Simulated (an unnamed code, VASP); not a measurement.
## B2Sb3Os in VASP and in the unnamed code

```xyz
6
Lattice="4.0434 0.0000 0.0000 0.0000 4.0434 0.0000 0.0000 0.0000 7.5534" Properties=species:S:1:pos:R:3 pbc="T T T"
B     0.0000    2.0217    6.4357
B     2.0217    0.0000    1.1176
Sb    2.0217    2.0217    0.0000
Sb    0.0000    2.0217    4.1766
Sb    2.0217    0.0000    3.3768
Os    0.0000    0.0000    0.0000
```

Change from the starting cell: species swapped into the Hf2CuSb3 type (P-4m2, No. 115).

Alike in both runs: task relaxation of cell and atoms; functional PBE; k mesh 10 × 10 × 6; occupations gaussian, width 0.1 eV; no spin polarisation.

```csv
,VASP,unnamed code
version,VASP 6.6.1,unnamed code
potentials or method,"VASP PAW PBE potentials, release 64 (B, Sb, Os)","scalar-relativistic, plane waves, PAW"
plane-wave cutoff (eV),600,420
valence electrons in the cell,29,67
```

```csv
,VASP,unnamed code,unnamed code less VASP
"gap on the k mesh at the Fermi level, each at its own relaxed structure (eV)",none,none,-
relaxed volume (Å³/atom),20.64,20.58,-0.062
relaxed length of the cell vector where the two differ most in proportion (Å),7.543,7.533,-0.0101
```

A gap of «none» marks a metal or a gap that the smearing closes. VASP's potentials hold 29 valence electrons a cell and the unnamed code's 67, so a difference there can come from the potentials and not from the codes.

Neither program's run includes spin-orbit coupling.

Run times:

|  | VASP | unnamed code |
| --- | --- | --- |
| wall time | not given | 160 s |
| run on | 1 core | 1 thread |
| processor | virtual AMD Turin | Arm Neoverse V2 |
| launch command | `mpirun -np 1 vasp_std > vasp.out` | `dft run input.yaml --threads 1 --pin off --max-ram 2560MiB --backend cpu --events-out ev --progress --plain --runs-dir out` |

Each run was timed once on a host shared with other jobs, which can slow it. The unnamed code's time covers its whole relaxation, of 4 steps. The unnamed code was a development build.
